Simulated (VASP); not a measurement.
Wanted: the native input for a VASP 6.6.1 run.

```
Task                   : single point
Functional             : LDA
Potentials or basis    : VASP PAW LDA potentials, release 64 (Tl_d, Cl)
Cutoff                 : 500 eV
k mesh                 : 7 × 7 × 7
Occupations            : fermi-dirac, width 0.05 eV
Spin                   : no spin polarisation
Dipole correction      : no
Further INCAR settings : ALGO = Normal; EDIFF = 1e-06; NBANDS = 17
```

The structure of TlCl lies in POSCAR:

```
TlCl
1.0
    3.6936289739      0.0000000000      0.0000000000
    0.0000000000      3.6936289739      0.0000000000
    0.0000000000      0.0000000000      3.6936289739
Tl Cl
1 1
Direct
    0.0000000000      0.0000000000      0.0000000000
    0.5000000000      0.5000000000      0.5000000000
```

The input as run:

INCAR

```
  PREC = Accurate
  ENCUT = 500
  EDIFF = 1E-6
  ISMEAR = -1
  SIGMA = 0.05
  LREAL = F
  LASPH = T
  NELM = 120
  ALGO = Normal
  ISIF = 2
  LWAVE = F
  LCHARG = T
  LELF = T
  LVHAR = T
  NBANDS = 17
  GGA_COMPAT = F
```

KPOINTS

```
regular mesh
0
Gamma
  7 7 7
```

Potentials or basis: VASP PAW LDA potentials, release 64 (Tl_d, Cl).

Command:

```sh
$ cat potpaw_LDA.64/Tl_d/POTCAR potpaw_LDA.64/Cl/POTCAR > POTCAR
$ mpirun -np 1 vasp_std > vasp.out
```

It gave:

```
Pressure               : 0.0 GPa
Band gap on the k mesh : 2.21 eV, direct
```

Caveat: spin-orbit coupling is left out, which moves the levels of the heavy elements.

Wall time 6.1 s on 1 thread of Intel(R) Xeon(R) 6975P-C (Granite Rapids) (shared host), peak memory 0.14 GiB.
